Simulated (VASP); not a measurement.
# GaH4C16 in VASP: a series of runs, part 2 of 2

VASP 6.6.1. The steps go on from the part before.

### Step 3. Single point, LDA, collinear spin

File INCAR:

```
SYSTEM = GaH4C16
PREC = Accurate
ENCUT = 520
EDIFF = 1E-6
ISMEAR = 0
SIGMA = 0.05
LREAL = .False.
LASPH = .True.
NELM = 200
ALGO = Normal
ISIF = 2
LWAVE = .False.
LCHARG = .False.
ISPIN = 2
MAGMOM = 0 0 0 0 0 0 0 0 0 0 0 0 0 0 0 0 0 0 0 0.28 0
LORBIT = 11
GGA = CA
NBANDS = 60
GGA_COMPAT = .False.
NELMDL = -8
```

File KPOINTS:

```
Automatic mesh
0
Gamma
  3 3 1
  0 0 0
```

File POSCAR:

```
GaH4C16
1.0
    5.0487420000      0.0000000000      0.0000000000
    2.5243710000      4.3723390000      0.0000000000
    0.0000000000      0.0000000000     16.6764260000
H C Ga
4 16 1
Direct
    0.1666667848      0.1666666285      0.0599648870
    0.6666667848      0.1666666285      0.0599648870
    0.1666666285      0.6666667429      0.0599648870
    0.6666666285      0.6666667429      0.0599648870
    0.1666667848      0.1666666285      0.1259263226
    0.6666667848      0.1666666285      0.1259263226
    0.1666666285      0.6666667429      0.1259263226
    0.6666666285      0.6666667429      0.1259263226
   -0.1666666285      0.3333332571      0.1568253294
    0.3333333715      0.3333332571      0.1568253294
   -0.1666667848      0.8333333715      0.1568253294
    0.3333332152      0.8333333715      0.1568253294
   -0.1666666285      0.3333332571      0.2495222897
    0.3333333715      0.3333332571      0.2495222897
   -0.1666667848      0.8333333715      0.2495222897
    0.3333332152      0.8333333715      0.2495222897
    0.0000000000      0.0000000000      0.2804212965
    0.5000000000      0.0000000000      0.2804212965
   -0.0000001562      0.5000001144      0.2804212965
    0.4999998438      0.5000001144      0.2804212965
    0.0498041247      0.0539820906      0.3985521838
```

Potentials or basis: VASP PAW LDA potentials, release 64 (H, C, Ga_d).

Launch:

```sh
> cat potpaw_LDA.64/H/POTCAR potpaw_LDA.64/C/POTCAR potpaw_LDA.64/Ga_d/POTCAR > POTCAR
> mpirun -np 1 vasp_std > vasp.out
```

OUTCAR:

```text
SYSTEM = GaH4C16
   PREC = Accurate
   ENCUT = 520
   EDIFF = 1E-6
   ISMEAR = 0
   LREAL = .False.
   LASPH = .True.
   NELM = 200
   ISIF = 2
   ISPIN = 2
   LORBIT = 11
   GGA = CA
   NELMDL = -8

 ion  position               nearest neighbor table
   1  0.167  0.167  0.060-   5 1.10
   2  0.667  0.167  0.060-   6 1.10
   3  0.167  0.667  0.060-   7 1.10
   4  0.667  0.667  0.060-   8 1.10
   5  0.167  0.167  0.126-   1 1.10  10 1.55  12 1.55   9 1.55
   6  0.667  0.167  0.126-   2 1.10   9 1.55  11 1.55  10 1.55
   7  0.167  0.667  0.126-   3 1.10  12 1.55  11 1.55  10 1.55
   8  0.667  0.667  0.126-   4 1.10  11 1.55  12 1.55   9 1.55
   9  0.833  0.333  0.157-  13 1.55   6 1.55   5 1.55   8 1.55
  10  0.333  0.333  0.157-  14 1.55   5 1.55   6 1.55   7 1.55
  11  0.833  0.833  0.157-  15 1.55   8 1.55   6 1.55   7 1.55
  12  0.333  0.833  0.157-  16 1.55   7 1.55   5 1.55   8 1.55
  13  0.833  0.333  0.250-   9 1.55  17 1.55  19 1.55  20 1.55
  14  0.333  0.333  0.250-  10 1.55  18 1.55  20 1.55  19 1.55
  15  0.833  0.833  0.250-  11 1.55  18 1.55  19 1.55  17 1.55
  16  0.333  0.833  0.250-  12 1.55  17 1.55  20 1.55  18 1.55
  17  0.000  0.000  0.280-  16 1.55  13 1.55  15 1.55  21 2.02
  18  0.500  0.000  0.280-  15 1.55  14 1.55  16 1.55
  19  1.000  0.500  0.280-  15 1.55  13 1.55  14 1.55
  20  0.500  0.500  0.280-  16 1.55  14 1.55  13 1.55
  21  0.050  0.054  0.399-  17 2.02

  LATTYP: Found a hexagonal cell.
[... 793 lines left out ...]
      direct lattice vectors                 reciprocal lattice vectors
     5.048742000  0.000000000  0.000000000     0.198069143 -0.114355268  0.000000000
     2.524371000  4.372339000  0.000000000     0.000000000  0.228710537  0.000000000
     0.000000000  0.000000000 16.676426000     0.000000000  0.000000000  0.059964887

 POSITION                                       TOTAL-FORCE (eV/Angst)
 -----------------------------------------------------------------------------------
      1.26219      0.72872      1.00000        -0.019802     -0.010743     -0.306851
      3.78656      0.72872      1.00000         0.024149      0.003686     -0.329316
      2.52437      2.91489      1.00000         0.014312      0.018812     -0.330242
      5.04874      2.91489      1.00000        -0.021701     -0.013625     -0.323831
      1.26219      0.72872      2.10000         0.024411      0.013571      1.862022
      3.78656      0.72872      2.10000        -0.027409     -0.017428      1.789391
[... 13 lines left out ...]
      3.78656      2.18617      4.67642         0.044978      0.016142     -3.231146
      0.38772      0.23603      6.64643         0.436280      0.275111     -0.856284
 -----------------------------------------------------------------------------------
    total drift:                                0.000390      0.000691      0.000462

  FREE ENERGIE OF THE ION-ELECTRON SYSTEM (eV)
  ---------------------------------------------------
  free  energy   TOTEN  =      -171.1511874037 eV

  energy  without entropy=     -171.1346872757  energy(sigma->0) =     -171.14293734

 total charge

# of ion       s       p       d       tot
------------------------------------------
    1        0.630   0.045   0.000   0.675
    2        0.631   0.044   0.000   0.676
    3        0.631   0.044   0.000   0.676
    4        0.632   0.044   0.000   0.676
    5        0.828   1.759   0.000   2.587
    6        0.828   1.759   0.000   2.587
[... 13 lines left out ...]
   20        0.838   1.596   0.000   2.434
   21        1.107   0.412   9.960  11.479
--------------------------------------------------
tot         16.835  27.921   9.960  54.716

 magnetization (x)

# of ion       s       p       d       tot
------------------------------------------
    1        0.004   0.000   0.000   0.004
    2        0.004   0.000   0.000   0.004
    3        0.004   0.000   0.000   0.004
    4        0.002  -0.000   0.000   0.002
    5        0.001   0.005   0.000   0.007
    6        0.001   0.005   0.000   0.006
[... 13 lines left out ...]
   20        0.036   0.247   0.000   0.283
   21       -0.000  -0.004   0.000  -0.004
--------------------------------------------------
tot          0.141   0.840   0.000   0.982
```

Run time: 9.2 min. Hardware: 1 thread of Oxide Virtual Turin-like, shared host; peak memory 0.46 GiB.

What came out:

- Free energy: -171.1512 eV
- Largest force: 3.275 eV/Å
- Net moment: 1.84 μB per cell
- Site moments: H +0.00; C +0.01, -0.00, +0.03, +0.00, -0.02, +0.28 (each value once); Ga -0.00 μB
- Valence electrons inside the program's atomic spheres: H 0.68; C 2.59, 2.54, 2.55, 2.52, 2.44, 2.43 (each value once); Ga 11.48

Forces in eV/Å, atoms in the order of the input:
```
H   -0.020 -0.011 -0.307
H    0.024  0.004 -0.329
H    0.014  0.019 -0.330
H   -0.022 -0.014 -0.324
C    0.024  0.014  1.862
C   -0.027 -0.017  1.789
C   -0.028 -0.014  1.788
C    0.028  0.018  1.693
C    0.011  0.127 -1.493
C    0.041  0.023 -1.495
C   -0.187 -0.108 -1.382
C    0.119 -0.057 -1.486
C    0.006  0.091  3.117
C    0.013  0.012  3.179
C   -0.070 -0.040  3.274
C    0.078 -0.039  3.112
C   -0.261 -0.160 -2.382
C   -0.185  0.068 -3.104
C   -0.040 -0.206 -3.094
C    0.045  0.016 -3.231
Ga   0.436  0.275 -0.856
```

Caveat: the k points lie up to 0.48 Å⁻¹ apart; a moment this small can come from the mesh or the smearing; there is no dipole correction, which matters where the two faces differ.

### Step 4. Single point, LDA, collinear spin

File INCAR:

```
PREC = Accurate
ENCUT = 520
EDIFF = 1E-6
ISMEAR = 0
SIGMA = 0.05
LREAL = F
LASPH = T
NELM = 200
ALGO = Normal
ISIF = 2
LWAVE = F
LCHARG = F
ISPIN = 2
MAGMOM = 0 0 0 0 0 0 0 0 0 0 0 0 0 0 0 0 0 0 0 0.28 0
LORBIT = 11
NBANDS = 60
GGA_COMPAT = F
NELMDL = -8
```

File KPOINTS:

```
regular mesh
0
Gamma
  3 3 1
```

File POSCAR:

```
GaH4C16
1.0
    5.0487420000      0.0000000000      0.0000000000
    2.5243710000      4.3723390000      0.0000000000
    0.0000000000      0.0000000000     16.6764260000
H C Ga
4 16 1
Direct
    0.1666667848      0.1666666285      0.0599648870
    0.6666667848      0.1666666285      0.0599648870
    0.1666666285      0.6666667429      0.0599648870
    0.6666666285      0.6666667429      0.0599648870
    0.1666667848      0.1666666285      0.1259262626
    0.6666667848      0.1666666285      0.1259262626
    0.1666666285      0.6666667429      0.1259262626
    0.6666666285      0.6666667429      0.1259262626
   -0.1666666285      0.3333332571      0.1568252694
    0.3333333715      0.3333332571      0.1568252694
   -0.1666665867      0.8333333715      0.1568252694
    0.3333334133      0.8333333715      0.1568252694
   -0.1666666285      0.3333332571      0.2495222897
    0.3333333715      0.3333332571      0.2495222897
   -0.1666665867      0.8333333715      0.2495222897
    0.3333334133      0.8333333715      0.2495222897
    0.0000000000      0.0000000000      0.2804213565
    0.5000000000      0.0000000000      0.2804213565
    0.0000000419      0.5000001144      0.2804213565
    0.5000000419      0.5000001144      0.2804213565
    0.0498041665      0.5539822049      0.3985521838
```

Potentials or basis: VASP PAW LDA potentials, release 64 (H, C, Ga_d).

Launch:

```sh
> cat potpaw_LDA.64/H/POTCAR potpaw_LDA.64/C/POTCAR potpaw_LDA.64/Ga_d/POTCAR > POTCAR
> mpirun -np 1 vasp_std > vasp.out
```

OUTCAR:

```text
PREC = Accurate
   ENCUT = 520
   EDIFF = 1E-6
   ISMEAR = 0
   LREAL = F
   LASPH = T
   NELM = 200
   ISIF = 2
   ISPIN = 2
   LORBIT = 11
   NELMDL = -8

 ion  position               nearest neighbor table
   1  0.167  0.167  0.060-   5 1.10
   2  0.667  0.167  0.060-   6 1.10
   3  0.167  0.667  0.060-   7 1.10
   4  0.667  0.667  0.060-   8 1.10
   5  0.167  0.167  0.126-   1 1.10  10 1.55  12 1.55   9 1.55
   6  0.667  0.167  0.126-   2 1.10   9 1.55  11 1.55  10 1.55
   7  0.167  0.667  0.126-   3 1.10  11 1.55  12 1.55  10 1.55
   8  0.667  0.667  0.126-   4 1.10  12 1.55  11 1.55   9 1.55
   9  0.833  0.333  0.157-   6 1.55  13 1.55   5 1.55   8 1.55
  10  0.333  0.333  0.157-   5 1.55  14 1.55   6 1.55   7 1.55
  11  0.833  0.833  0.157-   7 1.55   6 1.55  15 1.55   8 1.55
  12  0.333  0.833  0.157-   8 1.55   5 1.55  16 1.55   7 1.55
  13  0.833  0.333  0.250-   9 1.55  17 1.55  20 1.55  19 1.55
  14  0.333  0.333  0.250-  10 1.55  18 1.55  19 1.55  20 1.55
  15  0.833  0.833  0.250-  11 1.55  17 1.55  19 1.55  18 1.55
  16  0.333  0.833  0.250-  12 1.55  18 1.55  20 1.55  17 1.55
  17  0.000  0.000  0.280-  15 1.55  13 1.55  16 1.55
  18  0.500  0.000  0.280-  16 1.55  14 1.55  15 1.55
  19  0.000  0.500  0.280-  15 1.55  14 1.55  13 1.55  21 2.02
  20  0.500  0.500  0.280-  16 1.55  13 1.55  14 1.55
  21  0.050  0.554  0.399-  19 2.02

[... 792 lines left out ...]
  energy-cutoff  :      520.00
  volume of cell :      368.13
      direct lattice vectors                 reciprocal lattice vectors
     5.048742000  0.000000000  0.000000000     0.198069143 -0.114355268  0.000000000
     2.524371000  4.372339000  0.000000000     0.000000000  0.228710537  0.000000000
     0.000000000  0.000000000 16.676426000     0.000000000  0.000000000  0.059964887

 POSITION                                       TOTAL-FORCE (eV/Angst)
 -----------------------------------------------------------------------------------
      1.26219      0.72872      1.00000         0.014174      0.013244     -0.312605
      3.78656      0.72872      1.00000        -0.022985     -0.012527     -0.307789
      2.52437      2.91489      1.00000        -0.023675     -0.018821     -0.281845
      5.04874      2.91489      1.00000         0.033713      0.001242     -0.309925
      1.26219      0.72872      2.10000        -0.032074     -0.007422      1.793163
      3.78656      0.72872      2.10000         0.030166      0.021328      1.685849
[... 13 lines left out ...]
      3.78656      2.18617      4.67643        -0.071565      0.042570     -3.237801
      1.64990      2.42220      6.64643         0.444654      0.347300     -1.074740
 -----------------------------------------------------------------------------------
    total drift:                                0.000399      0.000700      0.000687

  FREE ENERGIE OF THE ION-ELECTRON SYSTEM (eV)
  ---------------------------------------------------
  free  energy   TOTEN  =      -171.1443135713 eV

  energy  without entropy=     -171.1360564052  energy(sigma->0) =     -171.14018499

 total charge

# of ion       s       p       d       tot
------------------------------------------
    1        0.632   0.044   0.000   0.676
    2        0.632   0.044   0.000   0.677
    3        0.630   0.044   0.000   0.675
    4        0.631   0.044   0.000   0.676
    5        0.828   1.759   0.000   2.587
    6        0.828   1.761   0.000   2.588
[... 13 lines left out ...]
   20        0.836   1.598   0.000   2.434
   21        1.100   0.411   9.960  11.471
--------------------------------------------------
tot         16.831  27.911   9.960  54.702

 magnetization (x)

# of ion       s       p       d       tot
------------------------------------------
    1        0.003   0.000   0.000   0.003
    2        0.000  -0.000   0.000   0.000
    3        0.002   0.000   0.000   0.002
    4        0.002   0.000   0.000   0.002
    5        0.002   0.006   0.000   0.008
    6       -0.001  -0.003   0.000  -0.004
[... 13 lines left out ...]
   20        0.040   0.257   0.000   0.297
   21       -0.015  -0.047   0.000  -0.062
--------------------------------------------------
tot          0.093   0.571   0.000   0.665
```

OSZICAR:

```text
N       E                     dE             d eps       ncg     rms          rms(c)
DAV:   1     0.654129480807E+03    0.65413E+03   -0.34181E+04  1200   0.124E+03
DAV:   2    -0.745178831775E+02   -0.72865E+03   -0.67219E+03  1512   0.305E+02
DAV:   3    -0.177894330436E+03   -0.10338E+03   -0.10104E+03  1432   0.131E+02
[... 25 lines left out ...]
DAV:  29    -0.171144297685E+03   -0.37892E-04   -0.24105E-06  1048   0.488E-03    0.191E-03
DAV:  30    -0.171144307639E+03   -0.99544E-05   -0.50852E-07  1048   0.265E-03    0.978E-04
DAV:  31    -0.171144310984E+03   -0.33448E-05   -0.21248E-07  1016   0.164E-03    0.502E-04
DAV:  32    -0.171144313181E+03   -0.21967E-05   -0.24222E-07  1016   0.124E-03    0.211E-04
DAV:  33    -0.171144313571E+03   -0.39041E-06   -0.43003E-08  1008   0.793E-04
   1 F= -.17114431E+03 E0= -.17114018E+03  d E =-.825717E-02  mag=     1.2467
```

Wall time 20 min (1 thread of Oxide Virtual Turin-like, shared host); peak memory 0.46 GiB.

Results:

| Property | Result |
| --- | --- |
| Free energy | -171.1443 eV |
| Largest force | 3.334 eV/Å |
| Net moment | 1.25 μB per cell |
| Site moments | H +0.00; C +0.01, -0.00, +0.00, +0.02, +0.03, -0.01, +0.11, +0.28, -0.04, +0.30 (each value once); Ga -0.06 μB |
| Valence electrons inside the program's atomic spheres | H 0.68; C 2.59, 2.55, 2.54, 2.44, 2.43, 2.52 (each value once); Ga 11.47 |

Forces on the atoms (eV/Å):
```
H    0.014  0.013 -0.313
H   -0.023 -0.013 -0.308
H   -0.024 -0.019 -0.282
H    0.034  0.001 -0.310
C   -0.032 -0.007  1.793
C    0.030  0.021  1.686
C    0.026  0.033  1.874
C   -0.035 -0.017  1.757
C   -0.180 -0.069 -1.392
C    0.100 -0.068 -1.451
C   -0.010  0.137 -1.518
C    0.059 -0.052 -1.501
C   -0.026 -0.076  3.333
C    0.040 -0.017  3.149
C    0.085  0.143  3.207
C   -0.079  0.039  3.161
C   -0.038 -0.295 -2.829
C    0.019 -0.056 -3.218
C   -0.334 -0.088 -2.526
C   -0.072  0.043 -3.238
Ga   0.445  0.347 -1.075
```

Caveat: the k points lie up to 0.48 Å⁻¹ apart; a moment this small can come from the mesh or the smearing; there is no dipole correction, which matters where the two faces differ.
